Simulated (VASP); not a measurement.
Wanted: the native input for a VASP 6.6.1 run.

```yaml
Task: single point
Functional: r2SCAN
Potentials_or_basis: VASP PAW PBE potentials, release 64 (Cd)
Cutoff: 550 eV
k_mesh: 9 × 9 × 4
Occupations: methfessel-paxton, width 0.1 eV
Spin: no spin polarisation
Dipole_correction: no
Further_INCAR_settings: ALGO = Normal; EDIFF = 1e-06; NBANDS = 19
```

The system is Cd.

```xyz
2
Lattice="3.0537 0.0380 0.0000 -1.4939 2.5148 0.0000 0.0000 0.0000 5.7591" Properties=species:S:1:pos:R:3 pbc="T T T"
Cd    0.1802    1.7826    1.4398
Cd    1.3795    0.7701    4.3194
```

These files were run (other wordings do the same):

POSCAR

```
Cd
1.0
    3.0536661362      0.0379962377      0.0000000000
   -1.4939273610      2.5147720333      0.0000000000
    0.0000000000      0.0000000000      5.7591488689
Cd
2
Direct
    0.4028261597      0.7027780980      0.2500000000
    0.5971738403      0.2972219020      0.7500000000
```

INCAR.step1

```
PREC     = Accurate       # precision mode
ENCUT    = 550            # plane-wave cutoff, eV
ISMEAR   = 1              # smearing method
SIGMA    = 0.1            # smearing width, eV
LREAL    = F              # projectors in reciprocal space
LASPH    = T              # aspherical terms in the spheres
NELM     = 120            # most SCF steps
NBANDS   = 19             # bands
GGA      = PE             # functional
ALGO     = Normal         # electronic algorithm
EDIFF    = 1E-5           # SCF threshold, eV
LWAVE    = T              # write WAVECAR
LCHARG   = F              # write CHGCAR
GGA_COMPAT= F
```

INCAR.step2

```
PREC     = Accurate       # precision mode
ENCUT    = 550            # plane-wave cutoff, eV
EDIFF    = 1E-6           # SCF threshold, eV
ISMEAR   = 1              # smearing method
SIGMA    = 0.1            # smearing width, eV
LREAL    = F              # projectors in reciprocal space
LASPH    = T              # aspherical terms in the spheres
NELM     = 120            # most SCF steps
ALGO     = Normal         # electronic algorithm
ISIF     = 2              # what is computed and relaxed
LWAVE    = F              # write WAVECAR
LCHARG   = T              # write CHGCAR
METAGGA  = R2SCAN         # meta-GGA
LMIXTAU  = T            
LELF     = T              # ELF
LVHAR    = T            
NBANDS   = 19             # bands
ISTART   = 1            
GGA_COMPAT= F
```

KPOINTS

```
regular mesh
0
Gamma
  9 9 4
```

Potentials or basis: VASP PAW PBE potentials, release 64 (Cd).

The run is started by

```bash
$ cat potpaw_PBE.64/Cd/POTCAR > POTCAR
$ cp INCAR.step1 INCAR
$ mpirun -np 1 vasp_std > vasp.out
$ cp INCAR.step2 INCAR
$ mpirun -np 1 vasp_std > vasp.out
```

It gave:

```yaml
Pressure: 0.3 GPa
Band_gap_on_the_k_mesh: zero (bands 12 and 13 overlap by 3.99 eV)
```

Caveat: the PAW data sets were made with another functional, which shifts forces and pressure a little.

Wall time 5.6 min on 1 thread of Intel(R) Xeon(R) Processor (Emerald Rapids), with other jobs on the host, peak memory 0.23 GiB.
